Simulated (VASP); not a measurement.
# Ta2N (P-31m) in VASP: notebook

The runs below take Ta2N through single point, with LDA.

All numbers are computed with VASP 6.6.1; they aren't measurements. Logs are shortened: lines on timing, memory, paths and dates and some standing lists are left out, and cuts for length are marked.

## (1) The cell of the first run

The structure is trigonal, space group P-31m (No. 162). Conventional cell: a = 5.338 Å, b = 5.338 Å, c = 4.686 Å, α = 90.00°, β = 90.00°, γ = 120.00°. Ta (site symmetry m) has 3 N at 2.09 to 2.23 Å and 10 Ta at 2.78 to 3.04 Å within 3.1 Å. Within 2.8 Å of N (site symmetry 32) lie 6 Ta at 2.09 Å. Within 2.9 Å of N (site symmetry -3m) lie 6 Ta at 2.23 Å.

## (2) Single point, LDA

The input, INCAR:

```
ALGO     = Normal         # electronic algorithm
EDIFF    = 1E-6           # SCF threshold, eV
ENCUT    = 700            # plane-wave cutoff, eV
GGA      = CA             # functional
GGA_COMPAT= False        
ISIF     = 2              # what is computed and relaxed
ISMEAR   = 0              # smearing method
LASPH    = True           # aspherical terms in the spheres
LCHARG   = False          # write CHGCAR
LREAL    = False          # projectors in reciprocal space
LWAVE    = False          # write WAVECAR
NBANDS   = 56             # bands
NELM     = 120            # most SCF steps
PREC     = Accurate       # precision mode
SIGMA    = 0.15           # smearing width, eV
```

The input, KPOINTS:

```
k-points
0
Gamma
  9 9 8
```

The input, POSCAR:

```
Ta2N
1.0
    5.3378662704      0.0000000000      0.0000000000
   -2.6689331352      4.6227277921      0.0000000000
    0.0000000000      0.0000000000      4.6861127988
Ta N
6 3
Direct
    0.6430231761      0.6430231761      0.7526041962
    0.0000000000      0.3569768239      0.7526041962
    0.3569768239      0.0000000000      0.7526041962
    0.3569768239      0.3569768239      0.2473958038
    0.0000000000      0.6430231761      0.2473958038
    0.6430231761      0.0000000000      0.2473958038
    0.6666666667      0.3333333333      0.5000000000
    0.3333333333      0.6666666667      0.5000000000
    0.0000000000      0.0000000000      0.0000000000
```

Potentials or basis: VASP PAW LDA potentials, release 64 (Ta_sv_GW, N).

Command:

```bash
$ cat potpaw_LDA.64/Ta_sv_GW/POTCAR potpaw_LDA.64/N/POTCAR > POTCAR
$ mpirun -np 1 vasp_std > vasp.out
```

OUTCAR:

```text
EDIFF = 1E-6
   ENCUT = 700
   GGA = CA
   ISIF = 2
   ISMEAR = 0
   LASPH = True
   LREAL = False
   NELM = 120
   PREC = Accurate

 ion  position               nearest neighbor table
   1  0.643  0.643  0.753-   7 2.09   8 2.09   9 2.23   4 2.78   4 2.82   3 2.98   3 2.98   2 2.98
                             2 2.98   6 3.00   5 3.00   6 3.04   5 3.04   2 3.30   3 3.30
   2  0.000  0.357  0.753-   7 2.09   8 2.09   9 2.23   5 2.78   5 2.82   3 2.98   3 2.98   1 2.98
                             1 2.98   6 3.00   4 3.00   6 3.04   4 3.04   1 3.30   3 3.30
   3  0.357  0.000  0.753-   8 2.09   7 2.09   9 2.23   6 2.78   6 2.82   1 2.98   2 2.98   2 2.98
                             1 2.98   4 3.00   5 3.00   4 3.04   5 3.04   2 3.30   1 3.30
   4  0.357  0.357  0.247-   8 2.09   7 2.09   9 2.23   1 2.78   1 2.82   6 2.98   6 2.98   5 2.98
                             5 2.98   3 3.00   2 3.00   3 3.04   2 3.04   5 3.30   6 3.30
   5  0.000  0.643  0.247-   8 2.09   7 2.09   9 2.23   2 2.78   2 2.82   6 2.98   6 2.98   4 2.98
                             4 2.98   3 3.00   1 3.00   3 3.04   1 3.04   4 3.30   6 3.30
   6  0.643  0.000  0.247-   7 2.09   8 2.09   9 2.23   3 2.78   3 2.82   5 2.98   4 2.98   4 2.98
                             5 2.98   2 3.00   1 3.00   1 3.04   2 3.04   5 3.30   4 3.30
   7  0.667  0.333  0.500-   6 2.09   2 2.09   3 2.09   5 2.09   1 2.09   4 2.09
   8  0.333  0.667  0.500-   3 2.09   5 2.09   6 2.09   2 2.09   4 2.09   1 2.09
   9  0.000  0.000  0.000-   1 2.23   2 2.23   4 2.23   5 2.23   3 2.23   6 2.23

  LATTYP: Found a hexagonal cell.
 ALAT       =     5.3378662704
 C/A-ratio  =     0.8779000000

  Lattice vectors:

 A1 = (   5.3378662704,   0.0000000000,   0.0000000000)
 A2 = (  -2.6689331352,   4.6227277921,   0.0000000000)
 A3 = (   0.0000000000,   0.0000000000,   4.6861127988)

Analysis of symmetry for initial positions (statically):
=====================================================================
 Subroutine PRICEL returns:
 Original cell was already a primitive cell.

 Routine SETGRP: Setting up the symmetry group for a
 hexagonal supercell.

 Subroutine GETGRP returns: Found 12 space group operations
 (whereof 12 operations were pure point group operations)
 out of a pool of 24 trial point group operations.

The static configuration has the point symmetry D_3d.

Analysis of symmetry for dynamics (positions and initial velocities):
=====================================================================
 Subroutine PRICEL returns:
 Original cell was already a primitive cell.

 Routine SETGRP: Setting up the symmetry group for a
 hexagonal supercell.

 Subroutine GETGRP returns: Found 12 space group operations
 (whereof 12 operations were pure point group operations)
 out of a pool of 24 trial point group operations.

The dynamic configuration has the point symmetry D_3d.

 Subroutine INISYM returns: Found 12 space group operations
 (whereof 12 operations are pure point group operations),
 and found     1 'primitive' translations

----------------------------------------------------------------------------------------

                                     Primitive cell

  volume of cell :     115.6322

  direct lattice vectors                    reciprocal lattice vectors
     5.337866270  0.000000000  0.000000000     0.187340774  0.108161246  0.000000000
    -2.668933135  4.622727792  0.000000000     0.000000000  0.216322493  0.000000000
     0.000000000  0.000000000  4.686112799     0.000000000  0.000000000  0.213396485

  length of vectors
     5.337866270  5.337866270  4.686112799     0.216322493  0.216322493  0.213396485

  position of ions in fractional coordinates (direct lattice)
     0.643023176  0.643023176  0.752604196
     1.000000000  0.356976824  0.752604196
     0.356976824  0.000000000  0.752604196
     0.356976824  0.356976824  0.247395804
     1.000000000  0.643023176  0.247395804
     0.643023176  0.000000000  0.247395804
     0.666666667  0.333333333  0.500000000
     0.333333333  0.666666667  0.500000000
     0.000000000  0.000000000  0.000000000

  ion indices of the primitive-cell ions
   primitive index   ion index
                 1           1
                 2           2
                 3           3
                 4           4
                 5           5
                 6           6
                 7           7
                 8           8
                 9           9

----------------------------------------------------------------------------------------

 KPOINTS: k-points

Automatic generation of k-mesh.
 Grid dimensions read from file:
 generate k-points for:    9    9    8

 Generating k-lattice:

  Cartesian coordinates                     Fractional coordinates (reciprocal lattice)
     0.020815642  0.012017916  0.000000000     0.111111111  0.000000000  0.000000000
     0.000000000  0.024035833  0.000000000     0.000000000  0.111111111  0.000000000
     0.000000000  0.000000000  0.026674561     0.000000000  0.000000000  0.125000000

  Length of vectors
     0.024035833  0.024035833  0.026674561

  Shift w.r.t. Gamma in fractional coordinates (k-lattice)
     0.000000000  0.000000000  0.000000000

 Subroutine IBZKPT returns following result:
 ===========================================

 Found     81 irreducible k-points:

 Following reciprocal coordinates:
            Coordinates               Weight
  0.000000  0.000000  0.000000      1.000000
  0.111111  0.000000  0.000000      6.000000
  0.222222  0.000000  0.000000      6.000000
  0.333333  0.000000  0.000000      6.000000
  0.444444  0.000000  0.000000      6.000000
  0.111111  0.111111  0.000000      6.000000
[... 16 lines left out ...]
 -0.111111  0.444444  0.125000     12.000000
  0.444444  0.111111  0.125000      6.000000
 [... further k-points ...]
   k-points           NKPTS =     81   k-points in BZ     NKDIM =     81   number of bands    NBANDS=     56
   number of dos      NEDOS =    301   number of ions     NIONS =      9
   total plane-waves  NPLWV =  92160
   dimension x,y,z NGX =    48 NGY =   48 NGZ =   40
   dimension x,y,z NGXF=    96 NGYF=   96 NGZF=   80
   ions per type =               6   3
   NGX,Y,Z   is equivalent  to a cutoff of  14.95, 14.95, 14.19 a.u.
   NGXF,Y,Z  is equivalent  to a cutoff of  29.90, 29.90, 28.38 a.u.
 SYSTEM =  unknown system
   PREC   = accura    normal or accurate (medium, high low for compatibility)
   ISTART =      0    job   : 0-new  1-cont  2-samecut
   ICHARG =      2    charge: 1-file 2-atom 10-const
   ISPIN  =      1    spin polarized calculation?
   LNONCOLLINEAR =      F non collinear calculations
   LSORBIT =      F    spin-orbit coupling
   LASPH  =      T    aspherical Exc in radial PAW
   ENCUT  =  700.0 eV  51.45 Ry    7.17 a.u.  11.52 11.52 10.11*2*pi/ulx,y,z
   NELM   =    120;   NELMIN=  2; NELMDL= -5     # of ELM steps
   EDIFF  = 0.1E-05   stopping-criterion for ELM
   LREAL  =      F    real-space projection
   EDIFFG = 0.1E-04   stopping-criterion for IOM
   NSW    =      0    number of steps for IOM
   IBRION =     -1    ionic relax: 0-MD 1-quasi-New 2-CG
   NFREE  =      0    steps in history (QN), initial steepest desc. (CG)
   ISIF   =      2    stress and relaxation
   ISYM   =      2    0-nonsym 1-usesym 2-fastsym
   POTIM  = 0.5000    time-step for ionic-motion
   TEBEG  =    0.0;   TEEND  =   0.0 temperature during run
   PSTRESS=    0.0 pullay stress
   NELECT =      93.0000    total number of electrons
   NUPDOWN=      -1.0000    fix difference up-down
   EMIN   =  10.00;   EMAX   =-10.00  energy-range for DOS
   EFERMI =   0.00;   METHOD = LEGACY
   ISMEAR =     0;   SIGMA  =   0.15  broadening in eV -4-tet -1-fermi 0-gaus
   EFERMI_NEDOS =   21; number of points for ismear=-14 and -15
   IALGO  =     38    algorithm
   IMIX   =      4    mixing-type and parameters
     AMIX     =   0.40;   BMIX     =  1.00
     AMIX_MAG =   1.60;   BMIX_MAG =  1.00
  volume/ion in A,a.u.               =      12.85        86.70
  Fermi-wavevector in a.u.,A,eV,Ry     =   1.522450  2.877012 31.536298  2.317852
  Thomas-Fermi vector in A             =   2.631027
   LORBIT       =      0    0 simple, 1 ext, 2 COOP (PROOUT), +10 PAW based schemes
   GGA     = CA    functional components
   LHFCALC =     F    Hartree Fock is set to
   AEXX    =    0.0000 exact exchange contribution
   IVDW    =     0    specifies the selected vdW correction
   LEPSILON=     F    determine dielectric tensor
   LRPA    =     F    only Hartree local field effects (RPA)
 non-spin polarized calculation
 Gauss-broadening in eV      SIGMA  =   0.15
  energy-cutoff  :      700.00
  volume of cell :      115.63
 maximum number of plane-waves:      4904
 NGX is ok and might be reduce to    48

 number of electron      92.9999999 magnetization

 Free energy of the ion-electron system (eV)
  ---------------------------------------------------
  ext. energy  EPLUGINS =         0.00000000
  ---------------------------------------------------
  free energy    TOTEN  =      -127.65809765 eV

  energy without entropy =     -127.62355187  energy(sigma->0) =     -127.64082476

 E-fermi :  12.1920     XC(G=0): -13.7649

 val. band max:       12.1787276026   @ k =   0.4444   0.0000   0.5000
 cond. band min:      12.1982373705   @ k =   0.1111   0.1111   0.1250
 fundamental gap:      0.0195097679
 Fermi energy:        12.1919939721

 k-point     1 :       0.0000    0.0000    0.0000
  band No.  band energies     occupation
      1     -55.7546      2.00000
      2     -55.6561      2.00000
      3     -55.6561      2.00000
      4     -55.6268      2.00000
      5     -55.6116      2.00000
      6     -55.6116      2.00000
[... 48 lines left out ...]
     55      15.4626      0.00000
     56      15.6195      0.00000

 k-point     2 :       0.1111    0.0000    0.0000
  band No.  band energies     occupation
      1     -55.7519      2.00000
      2     -55.6592      2.00000
      3     -55.6573      2.00000
      4     -55.6260      2.00000
      5     -55.6113      2.00000
      6     -55.6113      2.00000
[... 48 lines left out ...]
     55      15.1753      0.00000
     56      15.5647      0.00000

 k-point     3 :       0.2222    0.0000    0.0000
  band No.  band energies     occupation
      1     -55.7441      2.00000
      2     -55.6678      2.00000
      3     -55.6603      2.00000
      4     -55.6236      2.00000
      5     -55.6106      2.00000
      6     -55.6106      2.00000
[... 1172 lines left out ...]
 k-point    23 :      -0.1111    0.4444    0.1250
  band No.  band energies     occupation
      1     -55.7206      2.00000
      2     -55.6845      2.00000
      3     -55.6639      2.00000
      4     -55.6228      2.00000
      5     -55.6140      2.00000
      6     -55.6115      2.00000
[... 48 lines left out ...]
     55      15.5068      0.00000
     56      15.5776      0.00000

 k-point    24 :       0.4444    0.1111    0.1250
  band No.  band energies     occupation
      1     -55.7124      2.00000
      2     -55.6924      2.00000
      3     -55.6653      2.00000
      4     -55.6212      2.00000
      5     -55.6152      2.00000
      6     -55.6108      2.00000
[... 48 lines left out ...]
     55      15.5983      0.00000
     56      15.8877      0.00000

 [... further k-points ...]

------------------------ aborting loop because EDIFF is reached ----------------------------------------

  FORCE on cell =-STRESS in cart. coord.  units (eV):
  Direction    XX          YY          ZZ          XY          YZ          ZX
  --------------------------------------------------------------------------------------
  -------------------------------------------------------------------------------------
  Total       -0.0930561     -0.0930561     13.3027038     -0.0000000      0.0000000     -0.0000000
  in kB       -1.2893672     -1.2893672    184.3196999     -0.0000000      0.0000000     -0.0000000
  external PRESSURE =      60.5803218 kB  Pullay stress =       0.0000000 kB

 VOLUME and BASIS-vectors are now :
 -----------------------------------------------------------------------------
  energy-cutoff  :      700.00
  volume of cell :      115.63
      direct lattice vectors                 reciprocal lattice vectors
     5.337866270  0.000000000  0.000000000     0.187340774  0.108161246  0.000000000
    -2.668933135  4.622727792  0.000000000     0.000000000  0.216322493  0.000000000
     0.000000000  0.000000000  4.686112799     0.000000000  0.000000000  0.213396485

 POSITION                                       TOTAL-FORCE (eV/Angst)
 -----------------------------------------------------------------------------------
      1.71619      2.97252      3.52679         1.500268      2.598540      1.284675
     -0.95275      1.65021      3.52679         1.500268     -2.598540      1.284675
      1.90549      0.00000      3.52679        -3.000536     -0.000000      1.284675
      0.95275      1.65021      1.15932        -1.500268     -2.598540     -1.284675
     -1.71619      2.97252      1.15932        -1.500268      2.598540     -1.284675
      3.43237      0.00000      1.15932         3.000536      0.000000     -1.284675
      2.66893      1.54091      2.34306         0.000000      0.000000      0.000000
     -0.00000      3.08182      2.34306         0.000000     -0.000000      0.000000
      0.00000      0.00000      0.00000         0.000000      0.000000      0.000000
 -----------------------------------------------------------------------------------
    total drift:                               -0.000000      0.000000     -0.000000

  FREE ENERGIE OF THE ION-ELECTRON SYSTEM (eV)
  ---------------------------------------------------
  free  energy   TOTEN  =      -127.6580976531 eV

  energy  without entropy=     -127.6235518707  energy(sigma->0) =     -127.64082476
```

Run time: 14 min. Hardware: 1 thread of Intel Xeon Platinum 8488C (Sapphire Rapids), shared host; peak memory 0.65 GiB.

Results:

* Free energy: -127.6581 eV
* Pressure: 6.1 GPa
* Largest force: 3.264 eV/Å
* Band gap on the k mesh: zero (an odd number of electrons rules out a gap without spin polarisation)

Forces in eV/Å, atoms in the order of the input:
```
Ta   1.500  2.599  1.285
Ta   1.500 -2.599  1.285
Ta  -3.001  0.000  1.285
Ta  -1.500 -2.599 -1.285
Ta  -1.500  2.599 -1.285
Ta   3.001  0.000 -1.285
N    0.000  0.000  0.000
N    0.000  0.000  0.000
N    0.000  0.000  0.000
```

Caveat: the stress differs along the axes, from -0 to 18 GPa; spin-orbit coupling is left out, which moves the levels of the heavy elements; forces of over 1 eV/Å act on the atoms, so gaps and moduli don't describe the material at rest.

[end of part 1 of 2]

The gap in the log of VASP goes by the Fermi energy; the results here count the filled bands.